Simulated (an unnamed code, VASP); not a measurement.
**La3RuN4: VASP beside the unnamed code**

```
CELL_PARAMETERS angstrom
3.91064 0.00000 0.00000
0.00000 3.91064 0.00000
0.00000 0.00000 9.58621
ATOMIC_POSITIONS crystal
La 0.50000 0.50000 0.30845
La 0.00000 0.00000 0.00000
La 0.50000 0.50000 0.69155
Ru 0.00000 0.00000 0.50000
N 0.50000 0.00000 0.50853
N 0.00000 0.50000 0.49147
N 0.50000 0.00000 0.15057
N 0.00000 0.50000 0.84943
```

Alike in both runs: functional PBE; k mesh 8 × 8 × 4; occupations gaussian, width 0.1 eV; no spin polarisation.

The unnamed code relaxed the structure, and its values are those at the end. VASP's run is a single point on that final structure, the one shown.

|  | VASP | unnamed code |
| --- | --- | --- |
| version | VASP 6.6.1 | unnamed code |
| potentials or method | VASP PAW PBE potentials, release 64 (La, Ru_pv, N) | scalar-relativistic, plane waves, PAW |
| plane-wave cutoff (eV) | 520 | 420 |
| valence electrons in the cell | 67 | 69 |

VASP gave:

- gap on the k mesh at the Fermi level (eV): none
- pressure (GPa): -0.2

**Question.** What did the unnamed code give for the same quantities?

**Answer.** gap on the k mesh at the Fermi level (eV): none; pressure (GPa): 0.0.

A gap of «none» marks a metal or a gap that the smearing closes. With one functional, cell and mesh, what is left measures potentials, basis and numerics. VASP's potentials hold 67 valence electrons a cell and the unnamed code's 69, so a difference there can come from the potentials and not from the codes.

Neither program's run includes spin-orbit coupling.

Time and hardware:

|  | VASP | unnamed code |
| --- | --- | --- |
| wall time | not given | 21 s |
| run on | 1 core | 3 threads |
| processor | Intel Xeon Platinum 8259CL (Skylake/Cascade Lake) | AMD EPYC 9R45 (Zen 5) |
| launch command | `mpirun -np 1 vasp_std > vasp.out` | `dft run input.yaml --threads 3 --pin off --max-ram 7680MiB --backend cpu --events-out ev --progress --plain --runs-dir out` |

Each run was timed once on a host shared with other jobs, which can slow it. The unnamed code's time covers its whole relaxation, of 4 steps. The unnamed code was a development build. These times show the scale of the cost.
